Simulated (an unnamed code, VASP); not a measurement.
## Mg3Sb2: VASP beside the unnamed code

INCAR

```
SYSTEM = Mg3Sb2
  PREC = Accurate
  ENCUT = 600
  EDIFF = 1E-7
  ISMEAR = 0
  SIGMA = 0.01
  LREAL = .False.
  LASPH = .True.
  NELM = 120
  ALGO = Normal
  ISIF = 3
  LWAVE = .False.
  LCHARG = .False.
  GGA = CA
  IBRION = 2
  NSW = 70
  EDIFFG = -0.005
  GGA_COMPAT = .False.
  NELMIN = 4
```

KPOINTS

```
Automatic mesh
0
Gamma
  12 12 6
  0 0 0
```

File POSCAR:

```
Mg3Sb2
1.0
    4.5938676660      0.0000000000      0.0000000000
   -2.2969338330      3.9784061003      0.0000000000
    0.0000000000      0.0000000000      7.2742753392
Mg Sb
3 2
Direct
    0.3333333333      0.6666666667      0.6319626151
    0.6666666667      0.3333333333      0.3680373849
    0.0000000000      0.0000000000      0.0000000000
    0.3333333333      0.6666666667      0.2256274637
    0.6666666667      0.3333333333      0.7743725363
```

Input for the unnamed code:

```yaml
crystal:
  lattice:
    - [4.593867666, 0.0, 0.0]
    - [-2.296933833, 3.9784061003, 0.0]
    - [0.0, 0.0, 7.2742753392]
  atoms:
    - { symbol: Mg, position: [0.3333333333, 0.6666666667, 0.6319626151] }
    - { symbol: Mg, position: [0.6666666667, 0.3333333333, 0.3680373849] }
    - { symbol: Mg, position: [0.0, 0.0, 0.0] }
    - { symbol: Sb, position: [0.3333333333, 0.6666666667, 0.2256274637] }
    - { symbol: Sb, position: [0.6666666667, 0.3333333333, 0.7743725363] }
basis:
  ecutwfc: 420
kpoints:
  mp_grid: { grid: [12, 12, 6] }
hamiltonian:
  xc: lda
scf:
  occupations: { method: gaussian, width: 0.01 }
output:
  forces: true
  stress: true
  eigenvalues: true
relax:
  adjacent_minimum: "off"
  f_tol: 0.005
  max_steps: 50
  cell: { stress_tol: 0.05 }
```

Alike in both runs: task relaxation of cell and atoms; functional LDA; k mesh 12 × 12 × 6; occupations gaussian, width 0.01 eV; no spin polarisation.

|  | VASP | unnamed code |
| --- | --- | --- |
| version | VASP 6.6.1 | unnamed code |
| potentials or method | VASP PAW LDA potentials, release 64 (Mg, Sb) | scalar-relativistic, plane waves, PAW |
| plane-wave cutoff (eV) | 600 | 420 |
| valence electrons in the cell | 16 | 60 |

The unnamed code gave:

```
gap on the k mesh at the Fermi level, each at its own relaxed structure (eV)  : 0.11
relaxed volume (Å³/atom)                                                      : 24.95
relaxed length of the cell vector where the two differ most in proportion (Å) : 7.119
```

**Question.** What did VASP give for the same quantities?

**Answer.** gap on the k mesh at the Fermi level, each at its own relaxed structure (eV): 0.08; relaxed volume (Å³/atom): 24.93; relaxed length of the cell vector where the two differ most in proportion (Å): 7.115.

LDA's correlation is that of Perdew and Zunger in VASP and of Perdew and Wang (1992) in the unnamed code. VASP's potentials hold 16 valence electrons a cell and the unnamed code's 60, so a difference there can come from the potentials and not from the codes.

Spin-orbit coupling is off throughout.

Cost of the runs:

- unnamed code: 18 s of wall time on 2 threads of an AMD EPYC 9B45 (Zen 5), started by `dft run input.yaml --threads 2 --pin off --max-ram 5120MiB --backend cpu --events-out ev --progress --plain --runs-dir out`.

Each run was timed once on a host shared with other jobs, which can slow it. The unnamed code's time covers its whole relaxation, of 5 steps. The unnamed code was a development build. These times show the scale of the cost.
